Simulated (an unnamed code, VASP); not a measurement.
## Two plane-wave programs on CoO4F

File POSCAR:

```
CoO4F
1.0
    3.6638544500      0.0000000000      0.0000000000
    0.0000000000      2.3922926100      0.0000000000
    0.1747823100      0.0000000000      3.8489093900
Co F O
1 1 4
Direct
    0.0000000000      0.0000000000      0.0000000000
    0.5000000000      0.5000000000      0.5000000000
    0.6900000000      0.0000000000      0.3300000000
    0.3100000000      0.0000000000      0.6700000000
    0.7740000000      0.5000000000      0.8140000000
    0.2260000000      0.5000000000      0.1860000000
```

File INCAR.step1:

```
SYSTEM = CoO4F
PREC     = Accurate       ! precision mode
ENCUT    = 770            ! plane-wave cutoff, eV
ISMEAR   = -1             ! smearing method
SIGMA    = 0.1            ! smearing width, eV
LREAL    = .FALSE.        ! projectors in reciprocal space
LASPH    = .TRUE.         ! aspherical terms in the spheres
NELM     = 200            ! most SCF steps
LMAXMIX  = 4              ! l up to which the mixer works
LDAU     = .TRUE.         ! DFT+U
LDAUTYPE = 2            
LDAUL    = 2 -1 -1        ! shell
LDAUU    = 4 0 0          ! U, eV
LDAUJ    = 0 0 0        
NBANDS   = 33             ! bands
GGA      = PE             ! functional
ALGO     = Normal         ! electronic algorithm
EDIFF    = 1E-5           ! SCF threshold, eV
LWAVE    = .TRUE.         ! write WAVECAR
LCHARG   = .FALSE.        ! write CHGCAR
GGA_COMPAT= .FALSE.
```

The input INCAR.step2:

```
SYSTEM = CoO4F
PREC     = Accurate       ! precision mode
ENCUT    = 770            ! plane-wave cutoff, eV
EDIFF    = 1E-6           ! SCF threshold, eV
ISMEAR   = -1             ! smearing method
SIGMA    = 0.1            ! smearing width, eV
LREAL    = .FALSE.        ! projectors in reciprocal space
LASPH    = .TRUE.         ! aspherical terms in the spheres
NELM     = 200            ! most SCF steps
ALGO     = Normal         ! electronic algorithm
ISIF     = 2              ! what is computed and relaxed
LWAVE    = .FALSE.        ! write WAVECAR
LCHARG   = .FALSE.        ! write CHGCAR
LMAXMIX  = 4              ! l up to which the mixer works
LDAU     = .TRUE.         ! DFT+U
LDAUTYPE = 2            
LDAUL    = 2 -1 -1        ! shell
LDAUU    = 4 0 0          ! U, eV
LDAUJ    = 0 0 0        
LDAUPRINT= 1            
METAGGA  = R2SCAN         ! meta-GGA
LMIXTAU  = .TRUE.       
NBANDS   = 33             ! bands
ISTART   = 1            
GGA_COMPAT= .FALSE.
```

Contents of KPOINTS:

```
Automatic mesh
0
G
  5 7 5
  0 0 0
```

Input for the unnamed code:

```yaml
crystal:
  lattice:
    - [3.66385445, 0.0, 0.0]
    - [0.0, 2.39229261, 0.0]
    - [0.17478231, 0.0, 3.84890939]
  atoms:
    - { symbol: Co, position: [0.0, 0.0, 0.0] }
    - { symbol: F, position: [0.5, 0.5, 0.5] }
    - { symbol: O, position: [0.69, 0.0, 0.33] }
    - { symbol: O, position: [0.31, 0.0, 0.67] }
    - { symbol: O, position: [0.774, 0.5, 0.814] }
    - { symbol: O, position: [0.226, 0.5, 0.186] }
  symmetry: { tolerance: 0.0003 }
kpoints:
  mp_grid: { grid: [5, 7, 5], shift: [0, 0, 0] }
magnetization:
  spin_polarized: false
scf:
  occupations: { method: fermi_dirac }
hamiltonian:
  pseudopotentials: { kind: paw }
  xc: r2scan
  hubbard: { sites: [{ species: Co, l: d, u_eff: 4.0 }], double_counting: fll }
basis:
  ecutwfc: 500
output:
  forces: true
  stress: true
  eigenvalues: true
  write_density: true
  write_potential: true
  elf: true
  volumetric_format: npy
```

Alike in both runs: task single point; functional r2SCAN; k mesh 5 × 7 × 5; no spin polarisation; Hubbard terms Co d U = 4.0 eV.

|  | VASP | unnamed code |
| --- | --- | --- |
| version | VASP 6.6.1 | unnamed code |
| potentials or method | VASP PAW PBE potentials, release 64 (Co_sv, F, O) | PAW plane waves |
| plane-wave cutoff (eV) | 770 | 500 |
| occupations | fermi-dirac, width 0.1 eV | fermi-dirac |
| valence electrons in the cell | 48 | 48 |

The unnamed code gave:

| Item | Value |
| --- | --- |
| gap on the k mesh at the Fermi level (eV) | none |
| rms of the force components (eV/Å) | 2.475 |

Q: Estimate VASP's values.

A: gap on the k mesh at the Fermi level (eV): none; rms of the force components (eV/Å): 2.558.

VASP's potentials were made for PBE, not for r2SCAN. The programs project onto different local orbitals, so the same U acts differently, and such runs can settle in different states. Atom by atom the forces differ by 0.097 eV/Å (rms over components). A gap of «none» marks a metal or a gap that the smearing closes. The unnamed code's warnings: filled band counts differ across k points.

The k mesh is coarse, so the values compare programs but aren't converged.

Run times:

|  | unnamed code | VASP |
| --- | --- | --- |
| wall time | 19 s | not given |
| run on | 1 thread | 1 core |
| processor | Intel Xeon Platinum 8259CL (Skylake/Cascade Lake) | AMD EPYC 7R43 (Zen 3) |
| launch command | `dft run input.yaml --threads 1 --pin off --max-ram 2560MiB --backend cpu --events-out ev --progress --plain --runs-dir out` | `mpirun -np 1 vasp_std > vasp.out` |

Each time is that of a single run on a host shared with other jobs, which can slow it. A time includes anything else that the run computed. The unnamed code was a development build.
